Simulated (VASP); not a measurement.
# SiNi (Pnma) in VASP: single point with PBE

Aim: the single point of SiNi with PBE.

Program: VASP 6.6.1. These are calculated values, not measurements. Logs are shortened: lines on timing, memory, paths and dates and some standing lists are left out, and cuts for length are marked.

### Step 1. The cell of the first run

Symmetry: Pnma, No. 62, orthorhombic system. The conventional cell has a = 5.138 Å, b = 3.316 Å, c = 5.567 Å, α = 90.00°, β = 90.00°, γ = 90.00°. Si (site symmetry m) has 6 Ni at 2.27 to 2.38 Å and 2 Si at 2.64 Å within 3.0 Å. Within 3.0 Å of Ni (site symmetry m) lie 6 Si at 2.27 to 2.38 Å and 4 Ni at 2.66 Å.

### Step 2. Single point, PBE, collinear spin, ferromagnetic start (11.86 Å³/atom)

Input file INCAR:

```
ALGO = Normal
EDIFF = 1E-6
ENCUT = 520
GGA = PE
ISIF = 2
ISMEAR = -1
ISPIN = 2
KPAR = 4
LASPH = T
LCHARG = T
LMAXMIX = 4
LORBIT = 11
LREAL = F
LVHAR = T
LWAVE = F
MAGMOM = 0 0 0 0 1.5 1.5 1.5 1.5
NBANDS = 42
NELM = 150
PREC = Accurate
SIGMA = 0.05
```

Input file KPOINTS:

```
k-points
0
Gamma
  9 14 9
```

Input file POSCAR:

```
SiNi
1.0
    5.1383801619      0.0000000000      0.0000000000
    0.0000000000      3.3156959692      0.0000000000
    0.0000000000      0.0000000000      5.5672820880
Si Ni
4 4
Direct
    0.3220933729      0.7500000000      0.0831635007
    0.1779066271      0.2500000000      0.5831635007
    0.8220933729      0.7500000000      0.4168364993
    0.6779066271      0.2500000000      0.9168364993
    0.0090840260      0.2500000000      0.1869193390
    0.4909159740      0.7500000000      0.6869193390
    0.5090840260      0.2500000000      0.3130806610
    0.9909159740      0.7500000000      0.8130806610
```

Potentials or basis: VASP PAW PBE potentials, release 64 (Si, Ni).

Started as:

```sh
> cat potpaw_PBE.64/Si/POTCAR potpaw_PBE.64/Ni/POTCAR > POTCAR
> mpirun -np 4 vasp_std > vasp.out
```

OUTCAR:

```text
EDIFF = 1E-6
   ENCUT = 520
   GGA = PE
   ISIF = 2
   ISMEAR = -1
   ISPIN = 2
   LASPH = T
   LORBIT = 11
   LREAL = F
   NELM = 150
   PREC = Accurate

 ion  position               nearest neighbor table
   1  0.322  0.750  0.083-   8 2.27   7 2.30   7 2.30   6 2.37   5 2.38   5 2.38   4 2.64   4 2.64

   2  0.178  0.250  0.583-   7 2.27   8 2.30   8 2.30   5 2.37   6 2.38   6 2.38   3 2.64   3 2.64

   3  0.822  0.750  0.417-   6 2.27   5 2.30   5 2.30   8 2.37   7 2.38   7 2.38   2 2.64   2 2.64

   4  0.678  0.250  0.917-   5 2.27   6 2.30   6 2.30   7 2.37   8 2.38   8 2.38   1 2.64   1 2.64

   5  0.009  0.250  0.187-   4 2.27   3 2.30   3 2.30   2 2.37   1 2.38   1 2.38   8 2.66   8 2.66
                             7 2.66   7 2.66
   6  0.491  0.750  0.687-   3 2.27   4 2.30   4 2.30   1 2.37   2 2.38   2 2.38   7 2.66   7 2.66
                             8 2.66   8 2.66
   7  0.509  0.250  0.313-   2 2.27   1 2.30   1 2.30   4 2.37   3 2.38   3 2.38   6 2.66   6 2.66
                             5 2.66   5 2.66
   8  0.991  0.750  0.813-   1 2.27   2 2.30   2 2.30   3 2.37   4 2.38   4 2.38   5 2.66   5 2.66
                             6 2.66   6 2.66

  LATTYP: Found a simple orthorhombic cell.
 ALAT       =     3.3156959692
 B/A-ratio  =     1.5497139091
 C/A-ratio  =     1.6790689314

  Lattice vectors:

 A1 = (   0.0000000000,  -3.3156959692,   0.0000000000)
 A2 = (   5.1383801619,   0.0000000000,   0.0000000000)
 A3 = (   0.0000000000,   0.0000000000,   5.5672820880)

Analysis of symmetry for initial positions (statically):
=====================================================================
 Subroutine PRICEL returns:
 Original cell was already a primitive cell.

 Routine SETGRP: Setting up the symmetry group for a
 simple orthorhombic supercell.

 Subroutine GETGRP returns: Found  8 space group operations
 (whereof  2 operations were pure point group operations)
 out of a pool of  8 trial point group operations.

The static configuration has the point symmetry S_2 .
 The point group associated with its full space group is D_2h.

Analysis of symmetry for dynamics (positions and initial velocities):
=====================================================================
 Subroutine PRICEL returns:
 Original cell was already a primitive cell.

 Routine SETGRP: Setting up the symmetry group for a
 simple orthorhombic supercell.

 Subroutine GETGRP returns: Found  8 space group operations
 (whereof  2 operations were pure point group operations)
 out of a pool of  8 trial point group operations.

The dynamic configuration has the point symmetry S_2 .
 The point group associated with its full space group is D_2h.

Analysis of structural, dynamic, and magnetic symmetry:
=====================================================================
 Subroutine PRICEL returns:
 Original cell was already a primitive cell.

 Routine SETGRP: Setting up the symmetry group for a
 simple orthorhombic supercell.

 Subroutine GETGRP returns: Found  8 space group operations
 (whereof  2 operations were pure point group operations)
 out of a pool of  8 trial point group operations.

The overall configuration has the point symmetry S_2 .
 The point group associated with its full space group is D_2h.

 Subroutine INISYM returns: Found  8 space group operations
 (whereof  2 operations are pure point group operations),
 and found     1 'primitive' translations

----------------------------------------------------------------------------------------

                                     Primitive cell

  volume of cell :      94.8515

  direct lattice vectors                    reciprocal lattice vectors
     5.138380162  0.000000000  0.000000000     0.194613860  0.000000000  0.000000000
     0.000000000  3.315695969  0.000000000     0.000000000  0.301595807  0.000000000
     0.000000000  0.000000000  5.567282088     0.000000000  0.000000000  0.179620861

  length of vectors
     5.138380162  3.315695969  5.567282088     0.194613860  0.301595807  0.179620861

  position of ions in fractional coordinates (direct lattice)
     0.322093373  0.750000000  0.083163501
     0.177906627  0.250000000  0.583163501
     0.822093373  0.750000000  0.416836499
     0.677906627  0.250000000  0.916836499
     0.009084026  0.250000000  0.186919339
     0.490915974  0.750000000  0.686919339
     0.509084026  0.250000000  0.313080661
     0.990915974  0.750000000  0.813080661

  ion indices of the primitive-cell ions
   primitive index   ion index
                 1           1
                 2           2
                 3           3
                 4           4
                 5           5
                 6           6
                 7           7
                 8           8

----------------------------------------------------------------------------------------

 KPOINTS: k-points

Automatic generation of k-mesh.
 Grid dimensions read from file:
 generate k-points for:    9   14    9

 Generating k-lattice:

  Cartesian coordinates                     Fractional coordinates (reciprocal lattice)
     0.021623762  0.000000000  0.000000000     0.111111111  0.000000000  0.000000000
     0.000000000  0.021542558  0.000000000     0.000000000  0.071428571  0.000000000
     0.000000000  0.000000000  0.019957873     0.000000000  0.000000000  0.111111111

  Length of vectors
     0.021623762  0.021542558  0.019957873

  Shift w.r.t. Gamma in fractional coordinates (k-lattice)
     0.000000000  0.000000000  0.000000000

 Subroutine IBZKPT returns following result:
 ===========================================

 Found    200 irreducible k-points:

 Following reciprocal coordinates:
            Coordinates               Weight
  0.000000  0.000000  0.000000      1.000000
  0.111111  0.000000  0.000000      2.000000
  0.222222  0.000000  0.000000      2.000000
  0.333333  0.000000  0.000000      2.000000
  0.444444  0.000000  0.000000      2.000000
  0.000000  0.071429  0.000000      2.000000
[... 16 lines left out ...]
  0.222222  0.285714  0.000000      4.000000
  0.333333  0.285714  0.000000      4.000000
 [... further k-points ...]
   k-points           NKPTS =    200   k-points in BZ     NKDIM =    200   number of bands    NBANDS=     42
   number of dos      NEDOS =    301   number of ions     NIONS =      8
   total plane-waves  NPLWV =  47040
   dimension x,y,z NGX =    40 NGY =   28 NGZ =   42
   dimension x,y,z NGXF=    80 NGYF=   56 NGZF=   84
   ions per type =               4   4
   NGX,Y,Z   is equivalent  to a cutoff of  12.94, 14.04, 12.54 a.u.
   NGXF,Y,Z  is equivalent  to a cutoff of  25.88, 28.08, 25.08 a.u.
 SYSTEM =  unknown system
   PREC   = accura    normal or accurate (medium, high low for compatibility)
   ISTART =      0    job   : 0-new  1-cont  2-samecut
   ICHARG =      2    charge: 1-file 2-atom 10-const
   ISPIN  =      2    spin polarized calculation?
   LNONCOLLINEAR =      F non collinear calculations
   LSORBIT =      F    spin-orbit coupling
   LASPH  =      T    aspherical Exc in radial PAW
   ENCUT  =  520.0 eV  38.22 Ry    6.18 a.u.   9.55  6.16 10.35*2*pi/ulx,y,z
   NELM   =    150;   NELMIN=  2; NELMDL= -5     # of ELM steps
   EDIFF  = 0.1E-05   stopping-criterion for ELM
   LREAL  =      F    real-space projection
   EDIFFG = 0.1E-04   stopping-criterion for IOM
   NSW    =      0    number of steps for IOM
   IBRION =     -1    ionic relax: 0-MD 1-quasi-New 2-CG
   NFREE  =      0    steps in history (QN), initial steepest desc. (CG)
   ISIF   =      2    stress and relaxation
   ISYM   =      2    0-nonsym 1-usesym 2-fastsym
   POTIM  = 0.5000    time-step for ionic-motion
   TEBEG  =    0.0;   TEEND  =   0.0 temperature during run
   PSTRESS=    0.0 pullay stress
   NELECT =      56.0000    total number of electrons
   NUPDOWN=      -1.0000    fix difference up-down
   EMIN   =  10.00;   EMAX   =-10.00  energy-range for DOS
   EFERMI =   0.00;   METHOD = LEGACY
   ISMEAR =    -1;   SIGMA  =   0.05  broadening in eV -4-tet -1-fermi 0-gaus
   EFERMI_NEDOS =   21; number of points for ismear=-14 and -15
   IALGO  =     38    algorithm
   IMIX   =      4    mixing-type and parameters
     AMIX     =   0.40;   BMIX     =  1.00
     AMIX_MAG =   1.60;   BMIX_MAG =  1.00
  volume/ion in A,a.u.               =      11.86        80.01
  Fermi-wavevector in a.u.,A,eV,Ry     =   1.373376  2.595304 25.662787  1.886162
  Thomas-Fermi vector in A             =   2.498899
   LORBIT       =     11    0 simple, 1 ext, 2 COOP (PROOUT), +10 PAW based schemes
   GGA     = PE    functional components
   LHFCALC =     F    Hartree Fock is set to
   AEXX    =    0.0000 exact exchange contribution
   IVDW    =     0    specifies the selected vdW correction
   LEPSILON=     F    determine dielectric tensor
   LRPA    =     F    only Hartree local field effects (RPA)
 spin polarized calculation
  energy-cutoff  :      520.00
  volume of cell :       94.85
 maximum number of plane-waves:      2576
 NGX is ok and might be reduce to    40

 number of electron      56.0000004 magnetization       0.0004413

 number of electron      56.0000004 magnetization      -0.0001602

 Free energy of the ion-electron system (eV)
  ---------------------------------------------------
  ext. energy  EPLUGINS =         0.00000000
  ---------------------------------------------------
  free energy    TOTEN  =       -47.55187482 eV

  energy without entropy =      -47.53240321  energy(sigma->0) =      -47.54213901

 E-fermi :  10.7541     XC(G=0): -12.3184

 val. band max:       10.7538379737   @ k =   0.3333   0.0714   0.4444
 cond. band min:      10.7565615594   @ k =   0.1111   0.0000   0.4444
 fundamental gap:      0.0027235857
 Fermi energy:        10.7541235303

 spin component 1

 k-point     1 :       0.0000    0.0000    0.0000
  band No.  band energies     occupation
      1      -2.4429      1.00000
      2       0.9128      1.00000
      3       2.2752      1.00000
      4       2.8142      1.00000
      5       4.1162      1.00000
      6       4.5985      1.00000
[... 32 lines left out ...]
     39      17.6726      0.00000
[... 988 lines left out ...]
     39      18.4679      0.00000
     40      19.0116      0.00000

 [... further k-points ...]

 spin component 2

 k-point     1 :       0.0000    0.0000    0.0000
  band No.  band energies     occupation
      1      -2.4429      1.00000
      2       0.9127      1.00000
      3       2.2751      1.00000
      4       2.8141      1.00000
      5       4.1161      1.00000
      6       4.5985      1.00000
[... 32 lines left out ...]
     39      17.6725      0.00000
[... 988 lines left out ...]
     39      18.4679      0.00000
     40      19.0115      0.00000

 [... further k-points ...]

 [bands above 40 left out]

------------------------ aborting loop because EDIFF is reached ----------------------------------------

  FORCE on cell =-STRESS in cart. coord.  units (eV):
  Direction    XX          YY          ZZ          XY          YZ          ZX
  --------------------------------------------------------------------------------------
  -------------------------------------------------------------------------------------
  Total        3.4256315      3.3740563      3.0623303      0.0000000      0.0000000      0.0000000
  in kB       57.8638153     56.9926355     51.7271392      0.0000000      0.0000000      0.0000000
  external PRESSURE =      55.5278633 kB  Pullay stress =       0.0000000 kB

 VOLUME and BASIS-vectors are now :
 -----------------------------------------------------------------------------
  energy-cutoff  :      520.00
  volume of cell :       94.85
      direct lattice vectors                 reciprocal lattice vectors
     5.138380162  0.000000000  0.000000000     0.194613860  0.000000000  0.000000000
     0.000000000  3.315695969  0.000000000     0.000000000  0.301595807  0.000000000
     0.000000000  0.000000000  5.567282088     0.000000000  0.000000000  0.179620861

 POSITION                                       TOTAL-FORCE (eV/Angst)
 -----------------------------------------------------------------------------------
      1.65504      2.48677      0.46299        -0.003521     -0.000000      0.003854
      0.91415      0.82892      3.24664         0.003521     -0.000000      0.003854
      4.22423      2.48677      2.32065        -0.003521     -0.000000     -0.003854
      3.48334      0.82892      5.10429         0.003521     -0.000000     -0.003854
      0.04668      0.82892      1.04063         0.012612     -0.000000     -0.002802
      2.52251      2.48677      3.82427        -0.012612     -0.000000     -0.002802
      2.61587      0.82892      1.74301         0.012612      0.000000      0.002802
      5.09170      2.48677      4.52665        -0.012612      0.000000      0.002802
 -----------------------------------------------------------------------------------
    total drift:                               -0.000000      0.000000     -0.000000

  FREE ENERGIE OF THE ION-ELECTRON SYSTEM (eV)
  ---------------------------------------------------
  free  energy   TOTEN  =       -47.5518748184 eV

  energy  without entropy=      -47.5324032063  energy(sigma->0) =      -47.54213901

 total charge

# of ion       s       p       d       tot
------------------------------------------
    1        0.761   0.866   0.000   1.627
    2        0.761   0.866   0.000   1.627
    3        0.761   0.866   0.000   1.627
    4        0.761   0.866   0.000   1.627
    5        0.507   0.662   8.458   9.627
    6        0.507   0.662   8.458   9.627
    7        0.507   0.662   8.458   9.627
    8        0.507   0.662   8.458   9.627
--------------------------------------------------
tot          5.073   6.110  33.833  45.016

 magnetization (x)

# of ion       s       p       d       tot
------------------------------------------
    1        0.000  -0.000   0.000  -0.000
    2        0.000  -0.000   0.000  -0.000
    3        0.000  -0.000   0.000  -0.000
    4        0.000  -0.000   0.000  -0.000
    5        0.000  -0.000   0.000   0.000
    6        0.000  -0.000   0.000   0.000
    7        0.000  -0.000   0.000   0.000
    8        0.000  -0.000   0.000   0.000
--------------------------------------------------
tot          0.000  -0.000   0.000   0.000
```

It took 5.9 min on 4 MPI ranks of Intel Xeon Platinum 8259CL at 2.50GHz (Skylake/Cascade Lake), shared host; peak memory 1 GiB.

What came out:

```yaml
Free_energy: -47.5519 eV
Pressure: 5.6 GPa
Largest_force: 0.013 eV/Å
Band_gap_on_the_k_mesh: zero (filled and empty bands overlap)
Net_moment: 0.00 μB per cell
Valence_electrons_inside_the_program's_atomic_spheres: Si 1.63; Ni 9.63
```

Forces in eV/Å, atoms in the order of the input:
```
Si  -0.004  0.000  0.004
Si   0.004  0.000  0.004
Si  -0.004  0.000 -0.004
Si   0.004  0.000 -0.004
Ni   0.013  0.000 -0.003
Ni  -0.013  0.000 -0.003
Ni   0.013  0.000  0.003
Ni  -0.013  0.000  0.003
```

Stress tensor (GPa, compression positive):
```
5.79 0.00 0.00
0.00 5.70 0.00
0.00 0.00 5.17
```

Caveat: the cell stands under pressure; the moments typed at the start vanished in this run.
